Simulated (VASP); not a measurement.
# NbCSeS in VASP: a series of runs

NbCSeS is run at these levels: PBE+D3(BJ); tasks: single point.

Program: VASP 6.6.1. These are calculated values, not measurements. Logs are shortened: lines on timing, memory, paths and dates and some standing lists are left out, and cuts for length are marked.

**1. The cell of the first run**

The cell holds a slab with vacuum, 4 atoms: a = 3.377 Å, b = 3.377 Å, c = 20.243 Å, α = 90.00°, β = 90.00°, γ = 120.00°.

**2. Single point, PBE+D3(BJ), collinear spin**

Contents of INCAR:

```
ALGO = Normal ; DIPOL = 0.5 0.5 0.316
EDIFF = 1E-6 ; ENCUT = 520
GGA = PE ; IDIPOL = 3
ISIF = 2 ; ISMEAR = 0
ISPIN = 2 ; IVDW = 12
LASPH = True ; LCHARG = False
LDIPOL = True ; LMAXMIX = 4
LORBIT = 11 ; LREAL = False
LWAVE = False ; MAGMOM = 0 0 0 2
NBANDS = 26 ; NELM = 150
PREC = Accurate ; SIGMA = 0.1
```

Contents of KPOINTS:

```
k-points
0
Gamma
  9 9 1
```

Contents of POSCAR:

```
NbCSeS
1.0
    3.3773692121      0.0000000000      0.0000000000
   -1.6886846060      2.9248875357      0.0000000000
    0.0000000000      0.0000000000     20.2427109261
Nb S Se C
1 1 1 1
Direct
    0.0000000000      0.0000000000      0.2833078999
    0.3333333333      0.6666666667      0.3577935264
    0.3333333333      0.6666666667      0.1976019919
    0.4444444444      0.5555555556      0.4269542236
```

Potentials or basis: VASP PAW PBE potentials, release 64 (Nb_sv, S, Se, C).

Launch:

```bash
cat potpaw_PBE.64/Nb_sv/POTCAR potpaw_PBE.64/S/POTCAR potpaw_PBE.64/Se/POTCAR potpaw_PBE.64/C/POTCAR > POTCAR
mpirun -np 1 vasp_std > vasp.out
```

OUTCAR:

```text
EDIFF = 1E-6
   ENCUT = 520
   GGA = PE
   ISIF = 2
   ISMEAR = 0
   ISPIN = 2
   IVDW = 12
   LASPH = True
   LORBIT = 11
   LREAL = False
   NELM = 150
   PREC = Accurate
 IVDW          = 12

 ion  position               nearest neighbor table
   1  0.000  0.000  0.283-   2 2.46   2 2.46   2 2.46   3 2.61   3 2.61   3 2.61
   2  0.333  0.667  0.358-   4 1.54   1 2.46   1 2.46   1 2.46
   3  0.333  0.667  0.198-   1 2.61   1 2.61   1 2.61
   4  0.444  0.556  0.427-   2 1.54

  LATTYP: Found a hexagonal cell.
 ALAT       =     3.3773692121
 C/A-ratio  =     5.9936328115

  Lattice vectors:

 A1 = (   3.3773692121,   0.0000000000,   0.0000000000)
 A2 = (  -1.6886846060,   2.9248875357,   0.0000000000)
 A3 = (   0.0000000000,   0.0000000000,  20.2427109261)

Analysis of symmetry for initial positions (statically):
=====================================================================
 Subroutine PRICEL returns:
 Original cell was already a primitive cell.

 Routine SETGRP: Setting up the symmetry group for a
 hexagonal supercell.

 Subroutine GETGRP returns: Found  2 space group operations
 (whereof  2 operations were pure point group operations)
 out of a pool of 24 trial point group operations.

The static configuration has the point symmetry C_1h.

Analysis of symmetry for dynamics (positions and initial velocities):
=====================================================================
 Subroutine PRICEL returns:
 Original cell was already a primitive cell.

 Routine SETGRP: Setting up the symmetry group for a
 hexagonal supercell.

 Subroutine GETGRP returns: Found  2 space group operations
 (whereof  2 operations were pure point group operations)
 out of a pool of 24 trial point group operations.

The dynamic configuration has the point symmetry C_1h.

Analysis of structural, dynamic, and magnetic symmetry:
=====================================================================
 Subroutine PRICEL returns:
 Original cell was already a primitive cell.

 Routine SETGRP: Setting up the symmetry group for a
 hexagonal supercell.

 Subroutine GETGRP returns: Found  2 space group operations
 (whereof  2 operations were pure point group operations)
 out of a pool of 24 trial point group operations.

The overall configuration has the point symmetry C_1h.

 Subroutine INISYM returns: Found  2 space group operations
 (whereof  2 operations are pure point group operations),
 and found     1 'primitive' translations
[... 131 lines left out ...]
  energy-cutoff  :      520.00
  volume of cell :      199.97
 maximum number of plane-waves:      5415
 NGX is ok and might be reduce to    28
   NGX = 13   NGY = 13   NGZ = 75

 dipolmoment           0.000000      0.000000     -0.075308 electrons x Angstroem

 number of electron      29.0000000 magnetization       0.9966607

 dipolmoment           0.000000      0.000000      0.110172 electrons x Angstroem

 Free energy of the ion-electron system (eV)
  ---------------------------------------------------
  ext. energy  EPLUGINS =         0.00000000
  ---------------------------------------------------
  free energy    TOTEN  =       -24.21968056 eV

  energy without entropy =      -24.21072448  energy(sigma->0) =      -24.21520252

 E-fermi :  -1.6299     XC(G=0):  -4.2210

 val. band max:       -1.6338309550   @ k =   0.0000   0.0000   0.0000
 cond. band min:      -1.5925268457   @ k =   0.3333   0.3333   0.0000
 fundamental gap:      0.0413041093
 Fermi energy:        -1.6299316466

 spin component 1

 k-point     1 :       0.0000    0.0000    0.0000
  band No.  band energies     occupation
      1     -57.1041      1.00000
      2     -33.3057      1.00000
      3     -33.0890      1.00000
      4     -33.0538      1.00000
      5     -19.1782      1.00000
      6     -15.5089      1.00000
[... 685 lines left out ...]
     25       7.3522      0.00000
     26       8.0944      0.00000

 [... further k-points ...]

 spin component 2

 k-point     1 :       0.0000    0.0000    0.0000
  band No.  band energies     occupation
      1     -56.9562      1.00000
      2     -33.1356      1.00000
      3     -32.9561      1.00000
      4     -32.8501      1.00000
      5     -18.8949      1.00000
      6     -15.4732      1.00000
[... 685 lines left out ...]
     25       7.4510      0.00000
     26       8.1272      0.00000

 [... further k-points ...]

------------------------ aborting loop because EDIFF is reached ----------------------------------------

 vacuum level on the upper side and lower side of the slab       (xc-potential included)         0.983        -0.985

 Edisp (eV)   -1.24613

 E8    (eV) :    -0.5397

  FORCE on cell =-STRESS in cart. coord.  units (eV):
  Direction    XX          YY          ZZ          XY          YZ          ZX
  --------------------------------------------------------------------------------------
  -------------------------------------------------------------------------------------
  Total       1.29322     0.39334     6.21369    -0.77932    -0.93968     1.62759
  in kB      10.36159     3.15156    49.78557    -6.24407    -7.52892    13.04067
  external pressure =       21.10 kB  Pullay stress =        0.00 kB

 VOLUME and BASIS-vectors are now :
 -----------------------------------------------------------------------------
  energy-cutoff  :      520.00
  volume of cell :      199.97
      direct lattice vectors                 reciprocal lattice vectors
     3.377369212  0.000000000  0.000000000     0.296088446  0.170946744  0.000000000
    -1.688684606  2.924887536  0.000000000     0.000000000  0.341893487  0.000000000
     0.000000000  0.000000000 20.242710926     0.000000000  0.000000000  0.049400498

 POSITION                                       TOTAL-FORCE (eV/Angst)
 -----------------------------------------------------------------------------------
      0.00000      0.00000      5.73492         0.476637     -0.275187     -0.656661
     -0.00000      1.94993      7.24271        -1.888796      1.090497     -3.528961
     -0.00000      1.94993      4.00000        -0.079764      0.046052      0.129969
      0.56289      1.62494      8.64271         1.491923     -0.861362      4.055653
 -----------------------------------------------------------------------------------
    total drift:                                0.000081     -0.000046     -0.000122

  FREE ENERGIE OF THE ION-ELECTRON SYSTEM (eV)
  ---------------------------------------------------
  free  energy   TOTEN  =       -25.4658108752 eV

  energy  without entropy=      -25.4568547937  energy(sigma->0) =      -25.46133283

 vacuum level on the upper side and lower side of the slab         5.336         3.317

 total charge

# of ion       s       p       d       tot
------------------------------------------
    1        2.150   6.017   2.502  10.668
    2        1.337   2.512   0.000   3.850
    3        1.477   2.330   0.049   3.856
    4        1.025   1.255   0.000   2.279
--------------------------------------------------
tot          5.988  12.114   2.552  20.654

 magnetization (x)

# of ion       s       p       d       tot
------------------------------------------
    1        0.006   0.006   0.210   0.221
    2       -0.001  -0.026   0.000  -0.027
    3        0.000   0.008   0.001   0.009
    4        0.019   0.337   0.000   0.356
--------------------------------------------------
tot          0.024   0.324   0.211   0.559
```

OSZICAR:

```text
N       E                     dE             d eps       ncg     rms          rms(c)
DAV:   1     0.208155258042E+03    0.20816E+03   -0.12896E+04  2984   0.884E+02
DAV:   2    -0.272755541787E+01   -0.21088E+03   -0.20081E+03  3784   0.265E+02
DAV:   3    -0.247154057247E+02   -0.21988E+02   -0.21610E+02  4218   0.701E+01
[... 19 lines left out ...]
DAV:  23    -0.242196637695E+02   -0.36879E-04   -0.41270E-06  2744   0.667E-03    0.181E-03
DAV:  24    -0.242196766119E+02   -0.12842E-04   -0.20261E-06  2698   0.490E-03    0.885E-04
DAV:  25    -0.242196786025E+02   -0.19906E-05   -0.21361E-07  2534   0.244E-03    0.734E-04
DAV:  26    -0.242196798379E+02   -0.12354E-05   -0.11140E-07  2422   0.135E-03    0.487E-04
DAV:  27    -0.242196805571E+02   -0.71919E-06   -0.93870E-08  2360   0.104E-03
   1 F= -.25465811E+02 E0= -.25461333E+02  d E =-.895608E-02  mag=     0.9967
```

stdout:

```text
POSCAR found type information on POSCAR NbS SeC
 POSCAR found :  4 types and       4 ions
 scaLAPACK will be used
 LDA part: xc-table for (Slater+PW92), standard interpolation
 POSCAR, INCAR and KPOINTS ok, starting setup
 FFT: planning ... GRIDC
 FFT: planning ... GRID_SOFT
 FFT: planning ... GRID
 WAVECAR not read
 entering main loop
```

Wall time 5.1 min (1 thread of Intel Xeon 6975P-C (Granite Rapids), shared host); peak memory 0.6 GiB.

Results:

* Free energy: -25.4658 eV
* Largest force: 4.406 eV/Å
* Band gap on the k mesh: zero (filled and empty bands overlap)
* Net moment: 1.00 μB per cell
* Site moments: Nb +0.22; S -0.03; Se +0.01; C +0.36 μB
* Valence electrons inside the program's atomic spheres: Nb 10.67; S 3.85; Se 3.86; C 2.28
* Dispersion energy per atom: -0.312 eV

Forces in eV/Å, atoms in the order of the input:
```
Nb   0.477 -0.275 -0.657
S   -1.889  1.090 -3.529
Se  -0.080  0.046  0.130
C    1.492 -0.861  4.056
```

Levels at points of the mesh, in eV from the Fermi level:
Spin up:
```
           k point  band 12  band 13  band 14  band 15  band 16  band 17  band 18  band 19
(0.00, 0.00, 0.00)    -1.85    -1.71    -1.16    -0.44     0.00     2.22     2.27     2.39
```
Spin down:
```
           k point  band 12  band 13  band 14  band 15  band 16  band 17
(0.00, 0.00, 0.00)    -1.73    -1.62    -0.89     0.26     0.50     2.35
```

**3. Single point, PBE+D3(BJ), collinear spin**

Contents of INCAR:

```
ALGO     = Normal         # electronic algorithm
DIPOL    = 0.5 0.5 0.302
EDIFF    = 1E-6           # SCF threshold, eV
ENCUT    = 520            # plane-wave cutoff, eV
GGA      = PE             # functional
IDIPOL   = 3            
ISIF     = 2              # what is computed and relaxed
ISMEAR   = 0              # smearing method
ISPIN    = 2              # spin polarisation
IVDW     = 12             # dispersion correction
LASPH    = T              # aspherical terms in the spheres
LCHARG   = F              # write CHGCAR
LDIPOL   = T            
LMAXMIX  = 4              # l up to which the mixer works
LORBIT   = 11             # projections on sites
LREAL    = F              # projectors in reciprocal space
LWAVE    = F              # write WAVECAR
MAGMOM   = 0 0 0 2        # initial moments
NBANDS   = 26             # bands
NELM     = 150            # most SCF steps
PREC     = Accurate       # precision mode
SIGMA    = 0.1            # smearing width, eV
```

KPOINTS is that of step 2.

Changes to POSCAR since step 2:

```diff
@@ -11,2 +11,2 @@
     0.3333333333      0.6666666667      0.1976019919
-    0.4444444444      0.5555555556      0.4269542236
+    0.8888888889      0.1111111111      0.3711316608
```

Potentials or basis: VASP PAW PBE potentials, release 64 (Nb_sv, S, Se, C).

Launch:

```bash
cat potpaw_PBE.64/Nb_sv/POTCAR potpaw_PBE.64/S/POTCAR potpaw_PBE.64/Se/POTCAR potpaw_PBE.64/C/POTCAR > POTCAR
mpirun -np 1 vasp_std > vasp.out
```

Run time: 5.5 min. Hardware: 1 thread of Intel Xeon 6975P-C (Granite Rapids), shared host; peak memory 0.6 GiB.

It converged, with:

| Quantity | Value |
| --- | --- |
| Free energy | -25.5218 eV |
| Largest force | 5.190 eV/Å |
| Net moment | 0.00 μB per cell |
| Valence electrons inside the program's atomic spheres | Nb 10.87; S 3.68; Se 3.88; C 2.49 |
| Dispersion energy per atom | -0.311 eV |

Forces in eV/Å, atoms in the order of the input:
```
Nb   0.859 -0.496 -5.094
S   -0.234  0.135  1.383
Se   0.547 -0.316 -0.241
C   -1.171  0.676  3.952
```

Levels at points of the mesh, in eV from the Fermi level:
Spin up:
| k point | band 10 | band 11 | band 12 | band 13 | band 14 | band 15 | band 16 | band 17 | band 18 | band 19 |
| --- | --- | --- | --- | --- | --- | --- | --- | --- | --- | --- |
| (0.00, 0.00, 0.00) | -4.07 | -3.35 | -2.30 | -2.02 | -0.76 | 0.30 | 0.49 | 2.09 | 2.15 | 3.11 |
Spin down:
| k point | band 12 | band 13 | band 14 | band 15 | band 16 | band 17 |
| --- | --- | --- | --- | --- | --- | --- |
| (0.00, 0.00, 0.00) | -2.30 | -2.02 | -0.76 | 0.30 | 0.49 | 2.09 |
